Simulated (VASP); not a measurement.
Runs of VASP 6.6.1 on NaI. The structure is that of space group P6_3/mmc (No. 194), or close to it. The cells are those of the table. 

```csv
level,cell,gap on the mesh (eV),pressure (GPa)
PBE,"a = 4.510, b = 4.510, c = 7.668 Å, angles 90.0, 90.0, 120.0°, 4 atoms",3.56,0.5
PBE,"a = 4.601, b = 4.601, c = 7.823 Å, angles 90.0, 90.0, 120.0°, 4 atoms",(a),-0.4
r2SCAN,"a = 4.505, b = 4.505, c = 7.676 Å, angles 90.0, 90.0, 120.0°, 4 atoms",4.36,-0.1
PBE,"a = 4.463, b = 4.463, c = 7.588 Å, angles 90.0, 90.0, 120.0°, 4 atoms",3.65,1.1
r2SCAN,"a = 4.413, b = 4.413, c = 7.519 Å, angles 90.0, 90.0, 120.0°, 4 atoms",(c),1.1
PBE,"a = 4.645, b = 4.645, c = 7.898 Å, angles 90.0, 90.0, 120.0°, 4 atoms",3.35,(b)
PBE,"a = 4.505, b = 4.505, c = 7.676 Å, angles 90.0, 90.0, 120.0°, 4 atoms",3.56,0.5
```

Alike in all rows: task single point; potentials or basis VASP PAW PBE potentials, release 64 (Na_pv, I); no spin polarisation; k mesh 6 × 6 × 4; cutoff (eV) 520; smearing gaussian 0.01 eV.

Question: Fill in the values left out.

Answer: (a) 3.41; (b) -0.8; (c) 4.56.

Caveats: spin-orbit coupling is left out, which moves the levels of the heavy elements; the PAW data sets were made with another functional, which shifts forces and pressure a little (at least some runs).

A k mesh can miss the band edges, and the runs leave out spin-orbit coupling on I.

Wall times with 4 atoms in the input: PBE single point (5 runs), 23 to 27 s each; r2SCAN single point (2 runs), 98 s to 1.7 min each. They ran on one MPI rank of Intel Xeon 6975P-C (Granite Rapids). Launch command: `mpirun -np 1 vasp_std > vasp.out`. Each time covers all that its run computed. The hosts were shared, so the times are rough.
